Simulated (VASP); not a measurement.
# Rh (Fm-3m) in VASP: elastic constants with PBEsol

Aim: the elastic constants of Rh with PBEsol.

Everything below comes from runs of VASP 6.6.1. Logs are shortened: lines on timing, memory, paths and dates and some standing lists are left out, and cuts for length are marked.

## 1. The cell of the first run

It takes space group Fm-3m (No. 225, cubic). Conventional cell: a = 3.765 Å, b = 3.765 Å, c = 3.765 Å, α = 90.00°, β = 90.00°, γ = 90.00°. Rh (site symmetry m-3m) has 12 Rh at 2.66 Å within 3.5 Å.

## 2. Elastic constants, PBEsol

INCAR reads:

```
PREC = Accurate
ENCUT = 600
EDIFF = 1E-8
ISMEAR = -1
SIGMA = 0.1
LREAL = False
LASPH = True
NELM = 80
ALGO = Normal
ISIF = 3
LWAVE = False
LCHARG = False
GGA = PS
IBRION = 6
NFREE = 2
POTIM = 0.015
NSW = 1
```

KPOINTS reads:

```
Automatic mesh
0
Gamma
  24 24 24
```

POSCAR reads:

```
Rh
1.0
    0.0000000000      1.8824814756      1.8824814756
    1.8824814756      0.0000000000      1.8824814756
    1.8824814756      1.8824814756      0.0000000000
Rh
1
Direct
    0.0000000000      0.0000000000      0.0000000000
```

Potentials or basis: VASP PAW PBE potentials, release 64 (Rh_pv).

Run with:

```
> cat potpaw_PBE.64/Rh_pv/POTCAR > POTCAR
> mpirun -np 1 vasp_std > vasp.out
```

OUTCAR:

```text
PREC = Accurate
   ENCUT = 600
   EDIFF = 1E-8
   ISMEAR = -1
   LREAL = False
   LASPH = True
   NELM = 80
   ISIF = 3
   GGA = PS
   IBRION = 6
   NFREE = 2
   POTIM = 0.015
   NSW = 1

 ion  position               nearest neighbor table
   1  0.000  0.000  0.000-

  LATTYP: Found a face centered cubic cell.
 ALAT       =     3.7649629512

  Lattice vectors:

 A1 = (   0.0000000000,   1.8824814756,   1.8824814756)
 A2 = (   1.8824814756,   0.0000000000,   1.8824814756)
 A3 = (   1.8824814756,   1.8824814756,   0.0000000000)

Analysis of symmetry for initial positions (statically):
=====================================================================
 Subroutine PRICEL returns:
 Original cell was already a primitive cell.

 Routine SETGRP: Setting up the symmetry group for a
 face centered cubic supercell.

 Subroutine GETGRP returns: Found 48 space group operations
 (whereof 48 operations were pure point group operations)
 out of a pool of 48 trial point group operations.

The static configuration has the point symmetry O_h .

Analysis of symmetry for dynamics (positions and initial velocities):
=====================================================================
 Subroutine PRICEL returns:
 Original cell was already a primitive cell.

 Routine SETGRP: Setting up the symmetry group for a
 face centered cubic supercell.

 Subroutine GETGRP returns: Found 48 space group operations
 (whereof 48 operations were pure point group operations)
 out of a pool of 48 trial point group operations.

The dynamic configuration has the point symmetry O_h .

 Subroutine INISYM returns: Found 48 space group operations
 (whereof 48 operations are pure point group operations),
 and found     1 'primitive' translations

----------------------------------------------------------------------------------------

[... 338 lines left out ...]
      4       4.0368      2.00000
      5       9.0722      2.00000
      6       9.0722      2.00000
      7       9.0722      2.00000
      8      11.2864      1.99993
      9      11.2864      1.99993
     10      28.2225      0.00000
     11      32.5970      0.00000
[... 309 lines left out ...]
 k-point    24 :       0.4583    0.0417    0.0000
  band No.  band energies     occupation
      1     -34.8601      2.00000
      2     -34.1866      2.00000
      3     -34.1861      2.00000
      4       5.9776      2.00000
      5       8.9705      2.00000
      6       9.0851      2.00000
      7      11.8135      1.98563
      8      12.8883      0.00592
      9      13.4278      0.00003
     10      21.7976      0.00000
     11      27.9857      0.00000

 [... further k-points ...]

------------------------ aborting loop because EDIFF is reached ----------------------------------------

  FORCE on cell =-STRESS in cart. coord.  units (eV):
  Direction    XX          YY          ZZ          XY          YZ          ZX
  --------------------------------------------------------------------------------------
  -------------------------------------------------------------------------------------
  Total        0.3173533      0.3173533      0.3173533     -0.0000000      0.0000000     -0.0000000
  in kB       38.1093411     38.1093411     38.1093411     -0.0000000      0.0000000     -0.0000000
  external PRESSURE =      38.1093411 kB  Pullay stress =       0.0000000 kB
[... 16 lines left out ...]
  FREE ENERGIE OF THE ION-ELECTRON SYSTEM (eV)
  ---------------------------------------------------
  free  energy   TOTEN  =        -8.1570519205 eV

  energy  without entropy=       -8.1156411073  energy(sigma->0) =       -8.13634651

 INTERNAL STRAIN TENSORS FROM STRAINED CELLS
 ============================================

 INTERNAL STRAIN TENSOR FOR ION    1 for displacements in x,y,z  (eV/Angst):
          X           Y           Z          XY          YZ          ZX
  --------------------------------------------------------------------------------
  x    -0.00000     0.00000     0.00000    -0.00000     0.00000    -0.00000
  y     0.00000     0.00000     0.00000    -0.00000     0.00000    -0.00000
  z     0.00000    -0.00000    -0.00000    -0.00000    -0.00000     0.00000

 INTERNAL STRAIN TENSORS FROM DISPLACED ATOMS
 ============================================

 INTERNAL STRAIN TENSOR FOR ION    1 for displacements in x,y,z  (eV/Angst):
          X           Y           Z          XY          YZ          ZX
  --------------------------------------------------------------------------------
  x     0.00000     0.00000     0.00000     0.00000     0.00000     0.00000
  y     0.00000     0.00000     0.00000     0.00000     0.00000     0.00000
  z     0.00000     0.00000     0.00000     0.00000     0.00000     0.00000

 Eigenvectors and eigenvalues of the dynamical matrix
 ----------------------------------------------------

   1 f  =    0.000000 THz     0.000000 2PiTHz    0.000000 cm-1     0.000000 meV
             X         Y         Z           dx          dy          dz
      0.000000  0.000000  0.000000     1.000000    0.000000    0.000000

   2 f  =    0.000000 THz     0.000000 2PiTHz    0.000000 cm-1     0.000000 meV
             X         Y         Z           dx          dy          dz
      0.000000  0.000000  0.000000     0.000000    1.000000    0.000000

   3 f  =    0.000000 THz     0.000000 2PiTHz    0.000000 cm-1     0.000000 meV
             X         Y         Z           dx          dy          dz
      0.000000  0.000000  0.000000     0.000000    0.000000    1.000000

--------------------------------------------------------------------------------------------------------

 ELASTIC MODULI CONTR FROM IONIC RELAXATION (kBar)
 Direction    XX          YY          ZZ          XY          YZ          ZX
 --------------------------------------------------------------------------------
 XX           0.0000      0.0000      0.0000      0.0000      0.0000      0.0000
 YY           0.0000      0.0000      0.0000      0.0000      0.0000      0.0000
 ZZ           0.0000      0.0000      0.0000      0.0000      0.0000      0.0000
 XY           0.0000      0.0000      0.0000      0.0000      0.0000      0.0000
 YZ           0.0000      0.0000      0.0000      0.0000      0.0000      0.0000
 ZX           0.0000      0.0000      0.0000      0.0000      0.0000      0.0000
 --------------------------------------------------------------------------------

 TOTAL ELASTIC MODULI (kBar)
 Direction    XX          YY          ZZ          XY          YZ          ZX
 --------------------------------------------------------------------------------
 XX        4902.4078   2205.5652   2205.5652     -0.0000      0.0000     -0.0000
 YY        2205.5652   4902.4078   2205.5652     -0.0000      0.0000     -0.0000
 ZZ        2205.5652   2205.5652   4902.4078      0.0000     -0.0000      0.0000
 XY          -0.0000     -0.0000      0.0000   2209.1797      0.0000     -0.0000
 YZ           0.0000      0.0000     -0.0000      0.0000   2209.1797      0.0000
 ZX          -0.0000     -0.0000      0.0000     -0.0000      0.0000   2209.1797
 --------------------------------------------------------------------------------
```

stdout:

```text
POSCAR found type information on POSCAR Rh
 POSCAR found :  1 types and       1 ions
 scaLAPACK will be used
 -----------------------------------------------------------------------------
|                                                                             |
|                                                                             |
|     You enforced a specific xc type in the INCAR file but a different       |
|     I HOPE YOU KNOW WHAT YOU ARE DOING!                                     |
|                                                                             |
 -----------------------------------------------------------------------------

 LDA part: xc-table for (Slater+PW92), standard interpolation
 POSCAR, INCAR and KPOINTS ok, starting setup
 FFT: planning ... GRIDC
 FFT: planning ... GRID_SOFT
 FFT: planning ... GRID
 WAVECAR not read
 entering main loop
 Found     1 degrees of freedom:
 Adding 6 more for cell shape distortion
 Finite differences POTIM= 0.01500 DOF=   7
 bond charge predicted
 Finite differences progress:
 bond charge predicted
 Finite differences progress:
 bond charge predicted
 Finite differences progress:
 bond charge predicted
 Finite differences progress:
 bond charge predicted
 Finite differences progress:
 bond charge predicted
 Finite differences progress:
 bond charge predicted
 Finite differences progress:
 bond charge predicted
 Finite differences progress:
 bond charge predicted
 Finite differences progress:
 bond charge predicted
 Finite differences progress:
 bond charge predicted
 Finite differences progress:
 bond charge predicted
 Finite differences progress:
 bond charge predicted
 Finite differences progress:
 bond charge predicted
 Finite differences progress:
```

It took 69 min on 1 thread of Intel Xeon 8259CL, shared host; peak memory 1.2 GiB.

What came out:

* Elastic constants C11, C12, C44: 494, 224, 221 GPa
* Voigt bulk modulus: 314 GPa

Elastic tensor in Voigt notation (GPa, in the Cartesian axes of the cell as first typed):
```
494 224 224   0   0   0
224 494 224   0   0   0
224 224 494   0   0   0
  0   0   0 221   0   0
  0   0   0   0 221   0
  0   0   0   0   0 221
```

Clamped-ion elastic tensor (GPa):
```
494 224 224   0   0   0
224 494 224   0   0   0
224 224 494   0   0   0
  0   0   0 221   0   0
  0   0   0   0 221   0
  0   0   0   0   0 221
```

Pressure term: the cell is under a pressure of 3.8 GPa, the mean of the first three numbers on the first "in kB" line of OUTCAR. That line isn't among those quoted here. VASP's IBRION = 6 tables leave the pressure out of the nine constants of the upper-left block (C11, C12, …, C33). This is a convention, and it matters only for a stressed cell: the moduli and the test of stability need the slopes of stress against strain, which include it. So 3.8 GPa was added to those nine, and the others, such as C44, are unchanged. That makes C11 494 GPa in place of 490, and the Voigt bulk modulus 314 GPa in place of 310. The table in the OUTCAR excerpt is as VASP printed it.

Caveat: the cell is under stress, which shifts elastic constants; the PAW data sets were made with another functional, which shifts forces and pressure a little.
